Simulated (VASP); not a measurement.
A run of VASP 6.6.1:

File INCAR:

```
PREC = Accurate ; ENCUT = 520
EDIFF = 1E-6 ; ISMEAR = 0
SIGMA = 0.1 ; LREAL = F
LASPH = T ; NELM = 150
ALGO = Normal ; ISIF = 2
LWAVE = F ; LCHARG = F
ISPIN = 2 ; MAGMOM = 0.62 0
LORBIT = 11 ; LMAXMIX = 4
GGA = PE ; NBANDS = 24
```

KPOINTS

```
regular mesh
0
Gamma
  14 14 14
```

POSCAR

```
VRu
1.0
    2.9916511277      0.0000000000      0.0000000000
    0.0000000000      2.9916511277      0.0000000000
    0.0000000000      0.0000000000      2.9916511277
V Ru
1 1
Direct
    0.5000000000      0.5000000000      0.5000000000
    0.0000000000      0.0000000000      0.0000000000
```

Potentials or basis: VASP PAW PBE potentials, release 64 (V_sv, Ru_pv).

The run is started by

```console
$ cat potpaw_PBE.64/V_sv/POTCAR potpaw_PBE.64/Ru_pv/POTCAR > POTCAR
$ mpirun -np 1 vasp_std > vasp.out
```

Hardware: 1 thread of Intel(R) Xeon(R) Platinum 8375C CPU @ 2.90GHz (Ice Lake), on a shared host.

Problem. Estimate the wall time of this run.

Solution. It took 4.1 min on 1 thread of Intel(R) Xeon(R) Platinum 8375C CPU @ 2.90GHz (Ice Lake) (shared host), peak memory 0.23 GiB. Counts: scf iterations 19, k points 120.
